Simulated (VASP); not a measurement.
A run of VASP 6.6.1 is set up as follows.

Contents of INCAR:

```
SYSTEM = SnGe
PREC = Accurate ; ENCUT = 410
EDIFF = 1E-6 ; ISMEAR = 0
SIGMA = 0.05 ; LREAL = .False.
LASPH = .True. ; NELM = 120
ALGO = Normal ; ISIF = 2
LWAVE = .False. ; LCHARG = .False.
LDIPOL = .True. ; IDIPOL = 3
DIPOL = 0.5 0.5 0.257 ; GGA = PE
IVDW = 12 ; NBANDS = 21
GGA_COMPAT = .False. ; NELMDL = -8
```

Contents of KPOINTS:

```
Automatic mesh
0
Gamma
  9 9 1
  0 0 0
```

POSCAR

```
SnGe
1.0
    4.3384065700      0.0000000000      0.0000000000
   -2.1692032850      3.7571703016      0.0000000000
    0.0000000000      0.0000000000     19.0541873760
Ge Sn
1 1
Direct
    0.3333333333      0.6666666667      0.2769519153
    0.6666666667      0.3333333333      0.2361685603
```

Potentials or basis: VASP PAW PBE potentials, release 64 (Ge_d, Sn_d).

Run with:

```console
$ cat potpaw_PBE.64/Ge_d/POTCAR potpaw_PBE.64/Sn_d/POTCAR > POTCAR
$ mpirun -np 1 vasp_std > vasp.out
```

**Question.** What does it give for the largest force?

**Answer.** 0.005 eV/Å.

**Question.** Estimate the dispersion energy per atom.

**Answer.** -0.157 eV.

Forces in eV/Å, atoms in the order of the input:
```
Ge   0.000  0.000  0.005
Sn   0.000  0.000 -0.005
```

Time and hardware: the PBE+D3(BJ) single point behind this (2 atoms in its input) took 96 s on one MPI rank of Intel Xeon (Emerald Rapids). The host was shared with other jobs, which can slow a run.
